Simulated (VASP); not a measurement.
Crystal: BiO4.

```xyz
5
Lattice="-2.5200 2.5200 2.5200 2.5200 -2.5200 2.5200 2.5200 2.5200 -2.5200" Properties=species:S:1:pos:R:3 pbc="T T T"
Bi    0.0000    0.0000    0.0000
O     1.0987    1.0987    1.0987
O     1.4213   -1.4213    1.4213
O     1.4213    1.4213   -1.4213
O    -1.4213    1.4213    1.4213
```

| Item | Value |
| --- | --- |
| Program | VASP 6.6.1 |
| Task | relaxation of cell and atoms |
| Functional | PBE |
| Potentials or basis | VASP PAW PBE potentials, release 64 (Bi_d, O) |
| Cutoff | 600 eV |
| k mesh | 5 × 5 × 5 |
| Occupations | gaussian, width 0.2 eV |
| Spin | no spin polarisation |

At the start: pressure 27.3 GPa; volume 12.80 Å³/atom.

How do energy, volume and symmetry change on relaxing?

Over 11 steps the energy falls by 295.7 meV/atom and the volume is 13.39 Å³/atom (+4.6 %); space group I-43m (No. 217, to 0.1 Å) before, Im-3m (No. 229, to 0.1 Å).

The path:
```csv
step,energy change (eV),largest force (eV/Å),pressure (GPa),volume (Å³)
1,0.0000,4.1240,27.33,64.01
2,-0.3982,0.4282,-13.92,86.45
3,-1.2948,0.2101,-3.38,73.75
4,-1.2994,0.2925,-2.61,73.28
5,-1.3003,0.3617,-1.97,72.92
6,-1.3389,0.3522,-1.14,71.39
7,-1.3917,0.3626,2.71,66.92
8,-1.4166,0.2919,1.94,66.92
9,-1.4670,0.1307,0.23,66.93
10,-1.4499,0.2095,0.87,66.93
11,-1.4785,0.0024,-0.29,66.93
```

Final structure:
```cif
data_structure
_symmetry_space_group_name_H-M 'P 1'
_symmetry_Int_Tables_number 1
_cell_length_a 4.4301
_cell_length_b 4.4301
_cell_length_c 4.4301
_cell_angle_alpha 109.471
_cell_angle_beta 109.471
_cell_angle_gamma 109.471
_cell_volume 66.93
loop_
_atom_site_label
_atom_site_type_symbol
_atom_site_fract_x
_atom_site_fract_y
_atom_site_fract_z
_atom_site_occupancy
Bi1 Bi 0.00000 0.00000 0.00000 1
O1 O 0.49980 0.49980 0.49980 1
O2 O 0.00000 0.50020 0.00000 1
O3 O 0.00000 0.00000 0.50020 1
O4 O 0.50020 0.00000 0.00000 1
```

Caveat: an odd number of electrons without spin polarisation forces a metal; a magnetic or distorted state may lie lower.

Time and hardware: the PBE cell relaxation behind this (5 atoms in its input) took 2.7 min on one MPI rank of Intel Xeon 8481C. Command: `mpirun -np 1 vasp_std > vasp.out`. The host was shared, so the time is rough.
